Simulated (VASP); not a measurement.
# SnO2 (P1) in VASP: further runs

SnO2 is run at these levels: PBE; tasks: single point.

Program: VASP 6.6.1. These are calculated values, not measurements. Logs are shortened: lines on timing, memory, paths and dates and some standing lists are left out, and cuts for length are marked.

## Step 1: The cell of the first run

The typed cell holds 6 atoms: a = 4.827 Å, b = 4.828 Å, c = 3.238 Å, α = 90.00°, β = 90.00°, γ = 90.00°.

## Step 2: Single point, PBE

File INCAR:

```
SYSTEM = SnO2
PREC     = Accurate       ! precision mode
ENCUT    = 520            ! plane-wave cutoff, eV
EDIFF    = 1E-7           ! SCF threshold, eV
ISMEAR   = 0              ! smearing method
SIGMA    = 0.05           ! smearing width, eV
LREAL    = .FALSE.        ! projectors in reciprocal space
LASPH    = .TRUE.         ! aspherical terms in the spheres
NELM     = 60             ! most SCF steps
ALGO     = Normal         ! electronic algorithm
ISIF     = 2              ! what is computed and relaxed
LWAVE    = .FALSE.        ! write WAVECAR
LCHARG   = .TRUE.         ! write CHGCAR
GGA      = PE             ! functional
LELF     = .TRUE.         ! ELF
LVHAR    = .TRUE.       
NBANDS   = 35             ! bands
```

File KPOINTS:

```
regular mesh
0
G
  6 6 8
  0 0 0
```

File POSCAR:

```
SnO2
1.0
    4.8265176357      0.0000000000      0.0000000000
    0.0000000000      4.8283676035      0.0000000000
    0.0000000000      0.0000000000      3.2381666599
Sn O
2 4
Direct
    0.4594800569      0.4595146881      0.3952993350
   -0.0405199431     -0.0404853119     -0.1047006650
    0.3064962475      0.3066616298      0.0000000000
    0.8064962475      0.1933383702      0.5000000000
    0.1935037525      0.8066616298      0.5000000000
    0.6935037525      0.6933383702      0.0000000000
```

Potentials or basis: VASP PAW PBE potentials, release 64 (Sn_d, O).

Command:

```
$ cat potpaw_PBE.64/Sn_d/POTCAR potpaw_PBE.64/O/POTCAR > POTCAR
$ mpirun -np 1 vasp_std > vasp.out
```

OUTCAR:

```text
SYSTEM = SnO2
   PREC = Accurate
   ENCUT = 520
   EDIFF = 1E-7
   ISMEAR = 0
   LREAL = .FALSE.
   LASPH = .TRUE.
   NELM = 60
   ISIF = 2
   GGA = PE

 ion  position               nearest neighbor table
   1  0.459  0.460  0.395-   3 1.65   6 2.05   4 2.14   5 2.14   3 2.22   6 2.53
   2  0.959  0.960  0.895-   6 1.85   4 1.86   5 1.86   4 2.38   5 2.38   3 2.39
   3  0.306  0.307  0.000-   1 1.65   1 2.22   2 2.39
   4  0.806  0.193  0.500-   2 1.86   1 2.14   2 2.38
   5  0.194  0.807  0.500-   2 1.86   1 2.14   2 2.38
   6  0.694  0.693  0.000-   2 1.85   1 2.05   1 2.53

  LATTYP: Found a simple orthorhombic cell.
 ALAT       =     3.2381666599
 B/A-ratio  =     1.4905093353
 C/A-ratio  =     1.4910806362

  Lattice vectors:

 A1 = (   0.0000000000,   0.0000000000,   3.2381666599)
 A2 = (   4.8265176357,   0.0000000000,   0.0000000000)
 A3 = (   0.0000000000,   4.8283676035,   0.0000000000)

Analysis of symmetry for initial positions (statically):
=====================================================================
 Subroutine PRICEL returns:
 Original cell was already a primitive cell.

 Routine SETGRP: Setting up the symmetry group for a
 simple orthorhombic supercell.

 Subroutine GETGRP returns: Found  1 space group operations
 (whereof  1 operations were pure point group operations)
 out of a pool of  8 trial point group operations.

The static configuration has the point symmetry C_1 .

Analysis of symmetry for dynamics (positions and initial velocities):
=====================================================================
 Subroutine PRICEL returns:
 Original cell was already a primitive cell.

 Routine SETGRP: Setting up the symmetry group for a
 simple orthorhombic supercell.

 Subroutine GETGRP returns: Found  1 space group operations
 (whereof  1 operations were pure point group operations)
 out of a pool of  8 trial point group operations.

The dynamic configuration has the point symmetry C_1 .

 Subroutine INISYM returns: Found  1 space group operations
 (whereof  1 operations are pure point group operations),
 and found     1 'primitive' translations

----------------------------------------------------------------------------------------

                                     Primitive cell

  volume of cell :      75.4629

  direct lattice vectors                    reciprocal lattice vectors
     4.826517636  0.000000000  0.000000000     0.207188718  0.000000000  0.000000000
     0.000000000  4.828367604  0.000000000     0.000000000  0.207109334  0.000000000
     0.000000000  0.000000000  3.238166660     0.000000000  0.000000000  0.308816718

  length of vectors
     4.826517636  4.828367604  3.238166660     0.207188718  0.207109334  0.308816718

  position of ions in fractional coordinates (direct lattice)
     0.459480057  0.459514688  0.395299335
     0.959480057  0.959514688  0.895299335
     0.306496248  0.306661630  0.000000000
     0.806496248  0.193338370  0.500000000
     0.193503752  0.806661630  0.500000000
     0.693503752  0.693338370  0.000000000

  ion indices of the primitive-cell ions
   primitive index   ion index
                 1           1
                 2           2
                 3           3
                 4           4
                 5           5
                 6           6

----------------------------------------------------------------------------------------

 KPOINTS: regular mesh

Automatic generation of k-mesh.
 Grid dimensions read from file:
 generate k-points for:    6    6    8

 Generating k-lattice:

  Cartesian coordinates                     Fractional coordinates (reciprocal lattice)
     0.034531453  0.000000000  0.000000000     0.166666667  0.000000000  0.000000000
     0.000000000  0.034518222  0.000000000     0.000000000  0.166666667  0.000000000
     0.000000000  0.000000000  0.038602090     0.000000000  0.000000000  0.125000000

  Length of vectors
     0.034531453  0.034518222  0.038602090

  Shift w.r.t. Gamma in fractional coordinates (k-lattice)
     0.000000000  0.000000000  0.000000000

 Subroutine IBZKPT returns following result:
 ===========================================

 Found    148 irreducible k-points:

 Following reciprocal coordinates:
            Coordinates               Weight
  0.000000  0.000000  0.000000      1.000000
  0.166667  0.000000  0.000000      2.000000
  0.333333  0.000000  0.000000      2.000000
  0.500000  0.000000  0.000000      1.000000
  0.000000  0.166667  0.000000      2.000000
  0.166667  0.166667  0.000000      2.000000
[... 16 lines left out ...]
 -0.166667  0.000000  0.125000      2.000000
  0.333333  0.000000  0.125000      2.000000
 [... further k-points ...]
   k-points           NKPTS =    148   k-points in BZ     NKDIM =    148   number of bands    NBANDS=     35
   number of dos      NEDOS =    301   number of ions     NIONS =      6
   total plane-waves  NPLWV =  31104
   dimension x,y,z NGX =    36 NGY =   36 NGZ =   24
   dimension x,y,z NGXF=    72 NGYF=   72 NGZF=   48
   ions per type =               2   4
   NGX,Y,Z   is equivalent  to a cutoff of  12.40, 12.40, 12.32 a.u.
   NGXF,Y,Z  is equivalent  to a cutoff of  24.80, 24.79, 24.64 a.u.
 SYSTEM =  SnO2
   PREC   = accura    normal or accurate (medium, high low for compatibility)
   ISTART =      0    job   : 0-new  1-cont  2-samecut
   ICHARG =      2    charge: 1-file 2-atom 10-const
   ISPIN  =      1    spin polarized calculation?
   LNONCOLLINEAR =      F non collinear calculations
   LSORBIT =      F    spin-orbit coupling
   LASPH  =      T    aspherical Exc in radial PAW
   ENCUT  =  520.0 eV  38.22 Ry    6.18 a.u.   8.97  8.98  6.02*2*pi/ulx,y,z
   NELM   =     60;   NELMIN=  2; NELMDL= -5     # of ELM steps
   EDIFF  = 0.1E-06   stopping-criterion for ELM
   LREAL  =      F    real-space projection
   EDIFFG = 0.1E-05   stopping-criterion for IOM
   NSW    =      0    number of steps for IOM
   IBRION =     -1    ionic relax: 0-MD 1-quasi-New 2-CG
   NFREE  =      0    steps in history (QN), initial steepest desc. (CG)
   ISIF   =      2    stress and relaxation
   ISYM   =      2    0-nonsym 1-usesym 2-fastsym
   POTIM  = 0.5000    time-step for ionic-motion
   TEBEG  =    0.0;   TEEND  =   0.0 temperature during run
   PSTRESS=    0.0 pullay stress
   NELECT =      52.0000    total number of electrons
   NUPDOWN=      -1.0000    fix difference up-down
   EMIN   =  10.00;   EMAX   =-10.00  energy-range for DOS
   EFERMI =   0.00;   METHOD = LEGACY
   ISMEAR =     0;   SIGMA  =   0.05  broadening in eV -4-tet -1-fermi 0-gaus
   EFERMI_NEDOS =   21; number of points for ismear=-14 and -15
   IALGO  =     38    algorithm
   IMIX   =      4    mixing-type and parameters
     AMIX     =   0.40;   BMIX     =  1.00
     AMIX_MAG =   1.60;   BMIX_MAG =  1.00
  volume/ion in A,a.u.               =      12.58        84.87
  Fermi-wavevector in a.u.,A,eV,Ry     =   1.445988  2.732522 28.448182  2.090882
  Thomas-Fermi vector in A             =   2.564108
   LORBIT       =      0    0 simple, 1 ext, 2 COOP (PROOUT), +10 PAW based schemes
   GGA     = PE    functional components
   LHFCALC =     F    Hartree Fock is set to
   AEXX    =    0.0000 exact exchange contribution
   IVDW    =     0    specifies the selected vdW correction
   LEPSILON=     F    determine dielectric tensor
   LRPA    =     F    only Hartree local field effects (RPA)
 non-spin polarized calculation
 Gauss-broadening in eV      SIGMA  =   0.05
  energy-cutoff  :      520.00
  volume of cell :       75.46
 maximum number of plane-waves:      2060
   NGX = 17   NGY = 17   NGZ = 13

 number of electron      51.9999999 magnetization

 Free energy of the ion-electron system (eV)
  ---------------------------------------------------
  ext. energy  EPLUGINS =         0.00000000
  ---------------------------------------------------
  free energy    TOTEN  =       -33.52456763 eV

  energy without entropy =      -33.52456763  energy(sigma->0) =      -33.52456763

 E-fermi :   5.5465     XC(G=0): -10.9288

 val. band max:        5.3356251745   @ k =   0.0000   0.0000   0.0000
 cond. band min:       6.1574976354   @ k =   0.0000   0.0000   0.0000
 fundamental gap:      0.8218724609
 Fermi energy:         5.5464607605

 k-point     1 :       0.0000    0.0000    0.0000
  band No.  band energies     occupation
      1     -16.6133      2.00000
      2     -15.4795      2.00000
      3     -15.0871      2.00000
      4     -14.8566      2.00000
      5     -14.7133      2.00000
      6     -14.6265      2.00000
[... 27 lines left out ...]
     34      17.2502      0.00000
     35      17.7115      0.00000

 k-point     2 :       0.1667    0.0000    0.0000
  band No.  band energies     occupation
      1     -16.6120      2.00000
      2     -15.4678      2.00000
      3     -15.1022      2.00000
      4     -14.8613      2.00000
      5     -14.7282      2.00000
      6     -14.6294      2.00000
[... 27 lines left out ...]
     34      17.3845      0.00000
     35      17.7000      0.00000

 k-point     3 :       0.3333    0.0000    0.0000
  band No.  band energies     occupation
      1     -16.6094      2.00000
      2     -15.4398      2.00000
      3     -15.1386      2.00000
      4     -14.8724      2.00000
      5     -14.7517      2.00000
      6     -14.6328      2.00000
[... 27 lines left out ...]
     34      17.5370      0.00000
     35      17.9872      0.00000

 k-point     4 :       0.5000    0.0000    0.0000
  band No.  band energies     occupation
      1     -16.6081      2.00000
      2     -15.4222      2.00000
      3     -15.1611      2.00000
      4     -14.8785      2.00000
      5     -14.7607      2.00000
      6     -14.6340      2.00000
[... 27 lines left out ...]
     34      17.6536      0.00000
     35      18.3863      0.00000

 k-point     5 :       0.0000    0.1667    0.0000
  band No.  band energies     occupation
      1     -16.6120      2.00000
      2     -15.4678      2.00000
      3     -15.1022      2.00000
      4     -14.8613      2.00000
      5     -14.7282      2.00000
      6     -14.6294      2.00000
[... 638 lines left out ...]
 k-point    22 :       0.1667    0.0000    0.1250
  band No.  band energies     occupation
      1     -16.6096      2.00000
      2     -15.4648      2.00000
      3     -15.1726      2.00000
      4     -14.8233      2.00000
      5     -14.7101      2.00000
      6     -14.6321      2.00000
[... 27 lines left out ...]
     34      17.3888      0.00000
     35      17.7386      0.00000

 k-point    23 :      -0.1667    0.0000    0.1250
  band No.  band energies     occupation
      1     -16.6150      2.00000
      2     -15.4252      2.00000
      3     -15.1755      2.00000
      4     -14.8561      2.00000
      5     -14.7480      2.00000
      6     -14.6302      2.00000
[... 27 lines left out ...]
     34      17.3966      0.00000
     35      17.6447      0.00000

 k-point    24 :       0.3333    0.0000    0.1250
  band No.  band energies     occupation
      1     -16.6094      2.00000
      2     -15.4417      2.00000
      3     -15.2006      2.00000
      4     -14.8326      2.00000
      5     -14.7314      2.00000
      6     -14.6392      2.00000
[... 27 lines left out ...]
     34      17.4745      0.00000
     35      17.9949      0.00000

 [... further k-points ...]
[... 5 lines left out ...]
  --------------------------------------------------------------------------------------
  -------------------------------------------------------------------------------------
  Total        9.4776598      9.4675685     16.5368220      5.0045987      5.2391602      5.2497952
  in kB      201.2233033    201.0090518    351.0986925    106.2542770    111.2343292    111.4601233
  external PRESSURE =     251.1103492 kB  Pullay stress =       0.0000000 kB

 VOLUME and BASIS-vectors are now :
 -----------------------------------------------------------------------------
  energy-cutoff  :      520.00
  volume of cell :       75.46
      direct lattice vectors                 reciprocal lattice vectors
     4.826517636  0.000000000  0.000000000     0.207188718  0.000000000  0.000000000
     0.000000000  4.828367604  0.000000000     0.000000000  0.207109334  0.000000000
     0.000000000  0.000000000  3.238166660     0.000000000  0.000000000  0.308816718

 POSITION                                       TOTAL-FORCE (eV/Angst)
 -----------------------------------------------------------------------------------
      2.21769      2.21871      1.28005         6.383992      6.383074     11.808589
      4.63095      4.63289      2.89913         2.133294      2.130065      5.606150
      1.47931      1.48068      0.00000        -6.291556     -6.289533    -11.009586
      3.89257      0.93351      1.61908        -1.547528      2.067290     -3.199990
      0.93395      3.89486      1.61908         2.064461     -1.545363     -3.196372
      3.34721      3.34769      0.00000        -2.742663     -2.745533     -0.008791
 -----------------------------------------------------------------------------------
    total drift:                               -0.000268     -0.000271     -0.000108

  FREE ENERGIE OF THE ION-ELECTRON SYSTEM (eV)
  ---------------------------------------------------
  free  energy   TOTEN  =       -33.5245676337 eV

  energy  without entropy=      -33.5245676337  energy(sigma->0) =      -33.52456763
```

It took 1.8 min on 1 thread of Intel Xeon 6975P-C (Granite Rapids), shared host; peak memory 0.39 GiB.

What came out:

```yaml
Free_energy: -33.5246 eV
Pressure: 25.1 GPa
Largest_force: 14.864 eV/Å
Band_gap_on_the_k_mesh: 0.82 eV
```

Forces in eV/Å, atoms in the order of the input:
```
Sn    6.384   6.383  11.809
Sn    2.133   2.130   5.606
O    -6.292  -6.290 -11.010
O    -1.548   2.067  -3.200
O     2.064  -1.545  -3.196
O    -2.743  -2.746  -0.009
```

Stress tensor (GPa, compression positive):
```
20.12 10.63 11.15
10.63 20.10 11.12
11.15 11.12 35.11
```

Caveat: the cell differs from its parent crystal (all Sn atoms moved +0.438 Å, as atom 1 towards its neighbour atom 3 (O) at 2.089 Å); the stress differs along the axes, from 20 to 35 GPa; spin-orbit coupling is left out, which moves the levels of the heavy elements; forces of over 1 eV/Å act on the atoms, so gaps and moduli don't describe the material at rest.

## Step 3: Single point, PBE

File INCAR:

```
SYSTEM = SnO2
PREC = Accurate
ENCUT = 520
EDIFF = 1E-6
ISMEAR = 0
SIGMA = 0.05
LREAL = .False.
LASPH = .True.
NELM = 60
ALGO = Normal
ISIF = 2
LWAVE = .False.
LCHARG = .False.
GGA = PE
NBANDS = 35
```

File KPOINTS:

```
Automatic mesh
0
Gamma
  6 6 8
  0 0 0
```

Edit POSCAR of step 2 so:

```diff
@@ -8,4 +8,4 @@
 Direct
-    0.4594800569      0.4595146881      0.3952993350
-   -0.0405199431     -0.0404853119     -0.1047006650
+    0.4710571835      0.4710819201      0.4252138107
+   -0.0289428165     -0.0289180799     -0.0747861893
     0.3064962475      0.3066616298      0.0000000000
```

Potentials or basis: VASP PAW PBE potentials, release 64 (Sn_d, O).

Command:

```
$ cat potpaw_PBE.64/Sn_d/POTCAR potpaw_PBE.64/O/POTCAR > POTCAR
$ mpirun -np 1 vasp_std > vasp.out
```

OUTCAR:

```text
SYSTEM = SnO2
   PREC = Accurate
   ENCUT = 520
   EDIFF = 1E-6
   ISMEAR = 0
   LREAL = .False.
   LASPH = .True.
   NELM = 60
   ISIF = 2
   GGA = PE

 ion  position               nearest neighbor table
   1  0.471  0.471  0.425-   3 1.78   6 2.05   4 2.12   5 2.12   3 2.17   6 2.40
   2  0.971  0.971  0.925-   6 1.91   4 1.92   5 1.92   4 2.29   5 2.29   3 2.30
   3  0.306  0.307  0.000-   1 1.78   1 2.17   2 2.30
   4  0.806  0.193  0.500-   2 1.92   1 2.12   2 2.29
   5  0.194  0.807  0.500-   2 1.92   1 2.12   2 2.29
   6  0.694  0.693  0.000-   2 1.91   1 2.05   1 2.40

  LATTYP: Found a simple orthorhombic cell.
 ALAT       =     3.2381666599
 B/A-ratio  =     1.4905093353
 C/A-ratio  =     1.4910806362

  Lattice vectors:

 A1 = (   0.0000000000,   0.0000000000,   3.2381666599)
 A2 = (   4.8265176357,   0.0000000000,   0.0000000000)
 A3 = (   0.0000000000,   4.8283676035,   0.0000000000)

Analysis of symmetry for initial positions (statically):
=====================================================================
 Subroutine PRICEL returns:
 Original cell was already a primitive cell.

[... 173 lines left out ...]
  free energy    TOTEN  =       -35.58414285 eV

  energy without entropy =      -35.58414285  energy(sigma->0) =      -35.58414285

 E-fermi :   5.7209     XC(G=0): -10.9519

 val. band max:        5.4156990692   @ k =   0.0000   0.0000   0.0000
 cond. band min:       6.1730401266   @ k =   0.0000   0.0000   0.0000
 fundamental gap:      0.7573410575
 Fermi energy:         5.7209123527

 k-point     1 :       0.0000    0.0000    0.0000
  band No.  band energies     occupation
      1     -15.8138      2.00000
      2     -15.2996      2.00000
      3     -14.8818      2.00000
      4     -14.7812      2.00000
      5     -14.6672      2.00000
      6     -14.5608      2.00000
[... 901 lines left out ...]
     34      17.5030      0.00000
     35      17.7841      0.00000

 [... further k-points ...]
[... 5 lines left out ...]
  --------------------------------------------------------------------------------------
  -------------------------------------------------------------------------------------
  Total        4.8464403      4.8355299      8.2075135      2.5000544      2.5130666      2.5182614
  in kB      102.8963638    102.6647217    174.2564107     53.0794743     53.3557406     53.4660347
  external PRESSURE =     126.6058320 kB  Pullay stress =       0.0000000 kB

 VOLUME and BASIS-vectors are now :
 -----------------------------------------------------------------------------
  energy-cutoff  :      520.00
  volume of cell :       75.46
      direct lattice vectors                 reciprocal lattice vectors
     4.826517636  0.000000000  0.000000000     0.207188718  0.000000000  0.000000000
     0.000000000  4.828367604  0.000000000     0.000000000  0.207109334  0.000000000
     0.000000000  0.000000000  3.238166660     0.000000000  0.000000000  0.308816718

 POSITION                                       TOTAL-FORCE (eV/Angst)
 -----------------------------------------------------------------------------------
      2.27357      2.27456      1.37691         3.253400      3.253491      6.298118
      4.68682      4.68874      2.99600         1.553558      1.551841      4.164654
      1.47931      1.48068      0.00000        -3.221962     -3.221317     -5.499739
      3.89257      0.93351      1.61908        -0.855898      1.044659     -2.230274
      0.93395      3.89486      1.61908         1.043234     -0.854841     -2.228456
      3.34721      3.34769      0.00000        -1.772332     -1.773833     -0.504302
 -----------------------------------------------------------------------------------
    total drift:                                0.000984      0.000980      0.000237

  FREE ENERGIE OF THE ION-ELECTRON SYSTEM (eV)
  ---------------------------------------------------
  free  energy   TOTEN  =       -35.5841428534 eV

  energy  without entropy=      -35.5841428534  energy(sigma->0) =      -35.58414285
```

Wall time 1.7 min (1 thread of Intel Xeon 6975P-C (Granite Rapids), shared host); peak memory 0.39 GiB.

Results:

| Property | Result |
| --- | --- |
| Free energy | -35.5841 eV |
| Pressure | 12.7 GPa |
| Largest force | 7.800 eV/Å |
| Band gap on the k mesh | 0.76 eV |

Forces in eV/Å, atoms in the order of the input:
```
Sn   3.253  3.253  6.298
Sn   1.554  1.552  4.165
O   -3.222 -3.221 -5.500
O   -0.856  1.045 -2.230
O    1.043 -0.855 -2.228
O   -1.772 -1.774 -0.504
```

Caveat: the cell differs from its parent crystal (all Sn atoms moved +0.312 Å, as atom 1 towards its neighbour atom 3 (O) at 2.089 Å); the stress differs along the axes, from 10 to 17 GPa; semilocal functionals underestimate gaps, and a narrow one can read as zero; spin-orbit coupling is left out, which moves the levels of the heavy elements; forces of over 1 eV/Å act on the atoms, so gaps and moduli don't describe the material at rest.
